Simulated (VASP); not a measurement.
# PbSe (Fm-3m) in VASP: a series of runs, part 2 of 2

VASP 6.6.1. Earlier steps stand in the parts before.

### 3 Single point, PBE+D3(BJ) (27.12 Å³/atom)

This run uses another cell than the first one, of 27.12 Å³/atom.

Contents of INCAR:

```
  PREC = Accurate
  ENCUT = 500
  EDIFF = 1E-6
  ISMEAR = 0
  SIGMA = 0.01
  LREAL = F
  LASPH = T
  NELM = 120
  ALGO = Normal
  ISIF = 2
  LWAVE = F
  LCHARG = F
  GGA = PE
  IVDW = 12
  NBANDS = 17
  GGA_COMPAT = F
```

Contents of KPOINTS:

```
regular mesh
0
Gamma
  10 10 10
```

Contents of POSCAR:

```
PbSe
1.0
    0.0000000000      3.0044895272      3.0044895272
    3.0044895272      0.0000000000      3.0044895272
    3.0044895272      3.0044895272      0.0000000000
Pb Se
1 1
Direct
    0.0000000000      0.0000000000      0.0000000000
    0.5000000000      0.5000000000      0.5000000000
```

Potentials or basis: VASP PAW PBE potentials, release 64 (Pb_d, Se).

Command:

```console
> cat potpaw_PBE.64/Pb_d/POTCAR potpaw_PBE.64/Se/POTCAR > POTCAR
> mpirun -np 1 vasp_std > vasp.out
```

OUTCAR:

```text
PREC = Accurate
   ENCUT = 500
   EDIFF = 1E-6
   ISMEAR = 0
   LREAL = F
   LASPH = T
   NELM = 120
   ISIF = 2
   GGA = PE
   IVDW = 12
 IVDW          = 12

 ion  position               nearest neighbor table
   1  0.000  0.000  0.000-   2 3.00   2 3.00   2 3.00   2 3.00   2 3.00   2 3.00
   2  0.500  0.500  0.500-   1 3.00   1 3.00   1 3.00   1 3.00   1 3.00   1 3.00

  LATTYP: Found a face centered cubic cell.
 ALAT       =     6.0089790544

  Lattice vectors:

 A1 = (   0.0000000000,   3.0044895272,   3.0044895272)
 A2 = (   3.0044895272,   0.0000000000,   3.0044895272)
 A3 = (   3.0044895272,   3.0044895272,   0.0000000000)

Analysis of symmetry for initial positions (statically):
=====================================================================
 Subroutine PRICEL returns:
 Original cell was already a primitive cell.

 Routine SETGRP: Setting up the symmetry group for a
 face centered cubic supercell.

 Subroutine GETGRP returns: Found 48 space group operations
 (whereof 48 operations were pure point group operations)
 out of a pool of 48 trial point group operations.

[... 161 lines left out ...]

 E-fermi :   5.8813     XC(G=0):  -9.7892

 val. band max:        5.8377025108   @ k =   0.5000   0.0000   0.0000
 cond. band min:       5.9276064225   @ k =   0.5000   0.0000   0.0000
 fundamental gap:      0.0899039117
 Fermi energy:         5.8812626693

 k-point     1 :       0.0000    0.0000    0.0000
  band No.  band energies     occupation
      1     -11.1605      2.00000
      2     -11.1605      2.00000
      3     -11.1605      2.00000
      4     -11.1593      2.00000
      5     -11.1593      2.00000
      6      -8.3062      2.00000
[... 457 lines left out ...]
      4     -11.1188      2.00000
      5     -11.1157      2.00000
      6      -7.0646      2.00000
[... 9 lines left out ...]
     16      16.5736      0.00000
     17      17.3197      0.00000

 [... further k-points ...]

------------------------ aborting loop because EDIFF is reached ----------------------------------------

 Edisp (eV)   -0.77971

 E8    (eV) :    -0.3635

  FORCE on cell =-STRESS in cart. coord.  units (eV):
  Direction    XX          YY          ZZ          XY          YZ          ZX
  --------------------------------------------------------------------------------------
  -------------------------------------------------------------------------------------
  Total       1.23345     1.23345     1.23345     0.00000     0.00000    -0.00000
  in kB      36.43248    36.43248    36.43248     0.00000     0.00000    -0.00000
  external pressure =       36.43 kB  Pullay stress =        0.00 kB

 VOLUME and BASIS-vectors are now :
 -----------------------------------------------------------------------------
  energy-cutoff  :      500.00
  volume of cell :       54.24
      direct lattice vectors                 reciprocal lattice vectors
     0.000000000  3.004489527  3.004489527    -0.166417621  0.166417621  0.166417621
     3.004489527  0.000000000  3.004489527     0.166417621 -0.166417621  0.166417621
     3.004489527  3.004489527  0.000000000     0.166417621  0.166417621 -0.166417621

 POSITION                                       TOTAL-FORCE (eV/Angst)
 -----------------------------------------------------------------------------------
      0.00000      0.00000      0.00000        -0.000000     -0.000000     -0.000000
      3.00449      3.00449      3.00449         0.000000      0.000000      0.000000
 -----------------------------------------------------------------------------------
    total drift:                                0.000000     -0.000000     -0.000000

  FREE ENERGIE OF THE ION-ELECTRON SYSTEM (eV)
  ---------------------------------------------------
  free  energy   TOTEN  =        -8.8764844680 eV

  energy  without entropy=       -8.8764844680  energy(sigma->0) =       -8.87648447
```

OSZICAR:

```text
N       E                     dE             d eps       ncg     rms          rms(c)
DAV:   1     0.158251694613E+03    0.15825E+03   -0.93951E+03  1622   0.118E+03
DAV:   2     0.313117156171E+01   -0.15512E+03   -0.14984E+03  1694   0.311E+02
DAV:   3    -0.808147993033E+01   -0.11213E+02   -0.11139E+02  2008   0.897E+01
DAV:   4    -0.834328100616E+01   -0.26180E+00   -0.26160E+00  1979   0.149E+01
DAV:   5    -0.835198680394E+01   -0.87058E-02   -0.87054E-02  2322   0.270E+00    0.290E+00
DAV:   6    -0.809984079992E+01    0.25215E+00   -0.58903E-01  2486   0.566E+00    0.171E+00
DAV:   7    -0.809401146593E+01    0.58293E-02   -0.11438E-01  2012   0.169E+00    0.880E-01
DAV:   8    -0.809699125977E+01   -0.29798E-02   -0.11364E-02  2010   0.121E+00    0.115E-01
DAV:   9    -0.809673493961E+01    0.25632E-03   -0.20916E-03  2472   0.494E-01    0.467E-02
DAV:  10    -0.809676963820E+01   -0.34699E-04   -0.18519E-04  1894   0.818E-02    0.183E-02
DAV:  11    -0.809677631447E+01   -0.66763E-05   -0.62310E-05  2123   0.801E-02    0.108E-02
DAV:  12    -0.809677612426E+01    0.19021E-06   -0.35501E-06  1976   0.126E-02
   1 F= -.88764845E+01 E0= -.88764845E+01  d E =-.140275E-12
```

Run time: 35 s. Hardware: 1 thread of Intel Xeon 8481C, shared host; peak memory 0.21 GiB.

What came out:

* Free energy: -8.8765 eV
* Pressure: 3.6 GPa
* Band gap on the k mesh: 0.09 eV
* Dispersion energy per atom: -0.390 eV

Levels at points of the mesh, in eV from the valence-band top:
```
           k point  band 8  band 9  band 10  band 11  band 12  band 13
(0.00, 0.00, 0.00)   -2.20   -2.20    -2.20     4.78     4.78     4.78
(0.50, 0.00, 0.00)   -1.75   -1.75     0.00     0.09     1.51     1.51
(0.50, 0.50, 0.00)   -5.52   -3.65    -3.65     3.39     5.77     5.77
```

Caveat: the cell stands under pressure; spin-orbit coupling is left out, which moves the levels of the heavy elements. A k mesh can miss the band edges.
